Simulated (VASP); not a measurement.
# CuSi16 (a cell with a defect) in VASP: a series of runs, part 2 of 2

VASP 6.6.1.

### 3 Single point, PBE

Contents of INCAR:

```
  PREC = Accurate
  ENCUT = 520
  EDIFF = 1E-7
  ISMEAR = 0
  SIGMA = 0.05
  LREAL = Auto
  LASPH = T
  NELM = 60
  ALGO = Normal
  ISIF = 2
  LWAVE = F
  LCHARG = F
  GGA = PE
  NBANDS = 52
  NELECT = 74.0
```

Contents of KPOINTS:

```
Automatic mesh
0
Gamma
  2 2 2
```

Contents of POSCAR:

```
CuSi16
1.0
    0.0000000000      5.4300000000      5.4300000000
    5.4300000000      0.0000000000      5.4300000000
    5.4300000000      5.4300000000      0.0000000000
Si Cu
16 1
Direct
   -0.0095674033     -0.0098559853      0.0299209945
    0.1247607735      0.1245640884      0.1349627993
    0.0055174033      0.0051923573      0.5073199816
    0.1162476980      0.1162160221      0.6586162063
    0.0106099448      0.4970156538     -0.0037906077
    0.1263045120      0.6174522099      0.1338857274
    0.0010960405      0.4861065378      0.5055236648
    0.1414286372      0.6209945672      0.6231522099
    0.4972360037      0.0104651013     -0.0037960405
    0.6177138122      0.1260300184      0.1339714549
    0.4861806630      0.0008489871      0.5056143646
    0.6212339779      0.1410901473      0.6231413444
    0.4986106814      0.4983145488     -0.0082290976
    0.6381636280      0.6380295580      0.0875479742
    0.5093317680      0.5089604972      0.4596035912
    0.6155325046      0.6154039595      0.6183428177
    0.7876485267      0.7873665746      0.6312269797
```

Potentials or basis: VASP PAW PBE potentials, release 64 (Si, Cu).

Command:

```sh
$ cat potpaw_PBE.64/Si/POTCAR potpaw_PBE.64/Cu/POTCAR > POTCAR
$ mpirun -np 1 vasp_std > vasp.out
```

OUTCAR:

```text
PREC = Accurate
   ENCUT = 520
   EDIFF = 1E-7
   ISMEAR = 0
   LREAL = Auto
   LASPH = T
   NELM = 60
   ISIF = 2
   GGA = PE
   NELECT = 74.0

 ion  position               nearest neighbor table
   1  0.990  0.990  0.030-   4 2.33   6 2.34  10 2.34   2 2.35
   2  0.125  0.125  0.135-   3 2.34   5 2.34   9 2.34   1 2.35
   3  0.006  0.005  0.507-   2 2.34   4 2.35   8 2.41  12 2.41  17 2.47
   4  0.116  0.116  0.659-   7 2.33   1 2.33  11 2.33   3 2.35
   5  0.011  0.497  0.996-   2 2.34   8 2.34  14 2.35   6 2.35
   6  0.126  0.617  0.134-   7 2.33  13 2.34   1 2.34   5 2.35
   7  0.001  0.486  0.506-   4 2.33   6 2.33  17 2.41  16 2.42   8 2.46
   8  0.141  0.621  0.623-  15 2.32  17 2.34   5 2.34   3 2.41   7 2.46
   9  0.497  0.010  0.996-   2 2.34  12 2.34  14 2.35  10 2.35
  10  0.618  0.126  0.134-  11 2.33  13 2.34   1 2.34   9 2.35
  11  0.486  0.001  0.506-   4 2.33  10 2.33  17 2.42  16 2.42  12 2.46
  12  0.621  0.141  0.623-  15 2.32  17 2.34   9 2.34   3 2.41  11 2.46
  13  0.499  0.498  0.992-  10 2.34   6 2.34  16 2.34  14 2.36
  14  0.638  0.638  0.088-  15 2.33   9 2.35   5 2.35  13 2.36  17 2.86
[... 208 lines left out ...]
 k-point     1 :       0.0000    0.0000    0.0000
  band No.  band energies     occupation
      1      -5.8926      2.00000
      2      -3.5364      2.00000
      3      -3.5085      2.00000
      4      -3.4773      2.00000
      5      -3.4689      2.00000
      6      -1.9727      2.00000
[... 405 lines left out ...]
     48      10.4356      0.00000
     49      10.4704      0.00000
 [bands above 49 left out]

------------------------ aborting loop because EDIFF is reached ----------------------------------------

  FORCE on cell =-STRESS in cart. coord.  units (eV):
  Direction    XX          YY          ZZ          XY          YZ          ZX
  --------------------------------------------------------------------------------------
  -------------------------------------------------------------------------------------
  Total       -1.0604378     -1.0757437     -1.7326592     -0.6563134     -0.2350604     -0.2174227
  in kB       -5.3059882     -5.3825729     -8.6695038     -3.2839184     -1.1761441     -1.0878923
  external PRESSURE =      -6.4526883 kB  Pullay stress =       0.0000000 kB

 VOLUME and BASIS-vectors are now :
 -----------------------------------------------------------------------------
  energy-cutoff  :      520.00
  volume of cell :      320.21
      direct lattice vectors                 reciprocal lattice vectors
     0.000000000  5.430000000  5.430000000    -0.092081031  0.092081031  0.092081031
     5.430000000  0.000000000  5.430000000     0.092081031 -0.092081031  0.092081031
     5.430000000  5.430000000  0.000000000     0.092081031  0.092081031 -0.092081031

 POSITION                                       TOTAL-FORCE (eV/Angst)
 -----------------------------------------------------------------------------------
      5.53895      5.54052     10.75453        -0.013635     -0.014652      0.013367
      1.40923      1.41030      1.35383         0.004427      0.004656      0.007092
      2.78294      2.78471      0.05815        -0.005348     -0.005208      0.019560
      4.20734      4.20751      1.26228        -0.016342     -0.015182      0.000427
      8.10821      5.46703      2.75641        -0.001242      0.001201      0.002510
      4.07976      1.41283      4.03860        -0.001440     -0.003282      0.000942
[... 9 lines left out ...]
      6.69925      6.69994      6.68399        -0.010342     -0.009211     -0.001521
      7.70296      7.70449      8.55233         0.069309      0.068918     -0.037737
 -----------------------------------------------------------------------------------
    total drift:                               -0.001120     -0.001423     -0.003815

  FREE ENERGIE OF THE ION-ELECTRON SYSTEM (eV)
  ---------------------------------------------------
  free  energy   TOTEN  =       -94.2082020391 eV

  energy  without entropy=      -94.2074882448  energy(sigma->0) =      -94.20784514
```

stdout:

```text
POSCAR found type information on POSCAR SiCu
 POSCAR found :  2 types and      17 ions
 scaLAPACK will be used
 LDA part: xc-table for (Slater+PW92), standard interpolation
 POSCAR, INCAR and KPOINTS ok, starting setup
 FFT: planning ... GRIDC
 FFT: planning ... GRID_SOFT
 FFT: planning ... GRID
 WAVECAR not read
 entering main loop
 the old and the new charge density differ
 old charge density:    75.00000 new   74.00000
    0.221E+01
```

Wall time 6.1 min (1 thread of Intel Xeon Platinum 8259CL at 2.50GHz (Skylake/Cascade Lake), shared host); peak memory 0.49 GiB.

Results:

```yaml
Free_energy: -94.2082 eV
Largest_force: 0.105 eV/Å
```

Forces on the atoms (eV/Å):
```
Si  -0.014 -0.015  0.013
Si   0.004  0.005  0.007
Si  -0.005 -0.005  0.020
Si  -0.016 -0.015  0.000
Si  -0.001  0.001  0.003
Si  -0.001 -0.003  0.001
Si   0.004  0.012  0.018
Si  -0.037 -0.005 -0.022
Si   0.000 -0.002  0.002
Si  -0.004 -0.003  0.001
Si   0.011  0.004  0.018
Si  -0.003 -0.037 -0.021
Si   0.004  0.003 -0.001
Si  -0.002 -0.001 -0.010
Si   0.001  0.000  0.011
Si  -0.010 -0.009 -0.002
Cu   0.069  0.069 -0.038
```

Caveat: the k points lie up to 0.50 Å⁻¹ apart; the cell carries a net charge on a neutralising background, which shifts energy and pressure; the cell is charged against a uniform background, so pressure and absolute levels hang on convention.

### 4 Single point, PBE

Contents of INCAR:

```
SYSTEM = CuSi16
  PREC = Accurate
  ENCUT = 520
  EDIFF = 1E-7
  ISMEAR = 0
  SIGMA = 0.05
  LREAL = Auto
  LASPH = .TRUE.
  NELM = 100
  ALGO = Normal
  ISIF = 2
  LWAVE = .FALSE.
  LCHARG = .FALSE.
  GGA = PE
  NELECT = 74.0
  NBANDS = 52
```

Contents of KPOINTS:

```
regular mesh
0
G
  2 2 2
  0 0 0
```

Contents of POSCAR:

```
CuSi16
1.0
    0.0000000000      5.4300000000      5.4300000000
    5.4300000000      0.0000000000      5.4300000000
    5.4300000000      5.4300000000      0.0000000000
Si Cu
16 1
Direct
    0.0047891344      0.0037325967      0.0043033149
    0.1292999079      0.1282129834      0.1287601289
    0.0053066298      0.0055775322      0.5019204420
    0.1276159300      0.1273290055      0.6323245856
    0.0058444751      0.5013312155      0.0059008287
    0.1280086556      0.6317202578      0.1277714549
   -0.0069716390      0.4997712707      0.5002079190
    0.1217224678      0.6293471455      0.6298683241
    0.5023875691      0.0061711786      0.0059523941
    0.6327681400      0.1279987109      0.1280727440
    0.5000575506     -0.0072417127      0.5003818600
    0.6292517495      0.1212011050      0.6300662983
    0.5004724678      0.5003422652     -0.0075918048
    0.6299887661      0.6302834254      0.1198627993
    0.4899890424      0.4896988029      0.4884916206
    0.6130918969      0.6131418048      0.6130865562
    0.7389332413      0.7371715470      0.7344514733
```

Command:

```sh
$ cat potpaw_PBE.64/Si/POTCAR potpaw_PBE.64/Cu/POTCAR > POTCAR
$ mpirun -np 1 vasp_std > vasp.out
```

It took 7 min on 1 thread of Intel Xeon Platinum 8259CL at 2.50GHz (Skylake/Cascade Lake), shared host; peak memory 0.5 GiB.

Results (log left out):

| Item | Value |
| --- | --- |
| Free energy | -94.2202 eV |
| Largest force | 0.036 eV/Å |

Forces on the atoms (eV/Å):
```
Si   0.001 -0.001 -0.002
Si   0.019  0.009  0.005
Si  -0.017  0.003  0.006
Si   0.015  0.008  0.001
Si  -0.020  0.001  0.002
Si   0.016  0.000  0.007
Si  -0.009  0.003  0.002
Si   0.003  0.003  0.004
Si  -0.011 -0.025 -0.023
Si  -0.008  0.005  0.004
Si   0.003 -0.010 -0.002
Si   0.012  0.007  0.014
Si   0.003 -0.003 -0.007
Si   0.012  0.013  0.009
Si  -0.015 -0.008 -0.007
Si  -0.021 -0.008 -0.008
Cu   0.017  0.003 -0.005
```

Levels at points of the mesh, in eV from the Fermi level:
```csv
k point,band 33,band 34,band 35,band 36,band 37,band 38,band 39,band 40,band 41,band 42
"(0.00, 0.00, 0.00)",-0.87,-0.86,-0.63,-0.17,-0.17,0.16,0.62,0.62,0.65,0.66
"(0.50, 0.00, 0.00)",-1.99,-0.88,-0.83,-0.74,-0.67,0.59,1.11,1.30,1.34,1.51
"(0.00, 0.50, 0.00)",-1.99,-0.88,-0.83,-0.74,-0.66,0.59,1.11,1.31,1.34,1.51
"(0.00, 0.00, 0.50)",-1.99,-0.88,-0.84,-0.74,-0.65,0.58,1.10,1.31,1.34,1.51
"(0.50, 0.50, 0.50)",-1.99,-0.91,-0.90,-0.71,-0.70,0.44,1.26,1.35,1.36,1.44
"(0.50, 0.50, 0.00)",-1.82,-1.50,-1.43,-1.40,-0.94,0.68,1.08,2.04,2.09,2.15
"(0.00, 0.50, 0.50)",-1.81,-1.51,-1.42,-1.40,-0.94,0.68,1.08,2.04,2.09,2.15
"(0.50, 0.00, 0.50)",-1.81,-1.51,-1.43,-1.40,-0.94,0.68,1.08,2.04,2.09,2.15
```

Caveat: the k points lie up to 0.50 Å⁻¹ apart; the cell carries a net charge on a neutralising background, which shifts energy and pressure; the cell is charged against a uniform background, so pressure and absolute levels hang on convention.
